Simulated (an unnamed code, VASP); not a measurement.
One calculation of In3As, two programs

```
In As
1.0
    -2.27605    2.27605    4.51854
     2.27605   -2.27605    4.51854
     2.27605    2.27605   -4.51854
In As
3 1
Direct
  0.75000 0.25000 0.50000
  0.25000 0.75000 0.50000
  0.50000 0.50000 0.00000
  0.00000 0.00000 0.00000
```

Change from the starting cell: species swapped into the CdPd3 type (I4/mmm, No. 139).

Alike in both runs: task relaxation of cell and atoms; functional PBE; k mesh 6 × 6 × 6; occupations gaussian, width 0.1 eV; no spin polarisation.

|  | VASP | unnamed code |
| --- | --- | --- |
| version | VASP 6.6.1 | unnamed code |
| potentials or method | VASP PAW PBE potentials, release 64 (In_d, As) | scalar-relativistic, plane waves, PAW |
| plane-wave cutoff (eV) | 600 | 420 |
| valence electrons in the cell | 44 | 54 |

The unnamed code gave:

```
gap on the k mesh at the Fermi level, each at its own relaxed structure (eV)  : none
relaxed volume (Å³/atom)                                                      : 25.72
relaxed length of the cell vector where the two differ most in proportion (Å) : 5.680
```

Problem. Which values does VASP return?

Solution. gap on the k mesh at the Fermi level, each at its own relaxed structure (eV): none; relaxed volume (Å³/atom): 25.80; relaxed length of the cell vector where the two differ most in proportion (Å): 5.690.

A gap of «none» marks a metal or a gap that the smearing closes. VASP's potentials hold 44 valence electrons a cell and the unnamed code's 54, so a difference there can come from the potentials and not from the codes.

How long it took:

- unnamed code: 24 s of wall time on 1 thread of an Arm Neoverse V2, started by `dft run input.yaml --threads 1 --pin off --max-ram 2560MiB --backend cpu --events-out ev --progress --plain --runs-dir out`.

Each run was timed once on a shared host, so it is rough. The unnamed code's time covers its whole relaxation, of 5 steps. The unnamed code was a development build. These times show the scale of the cost.
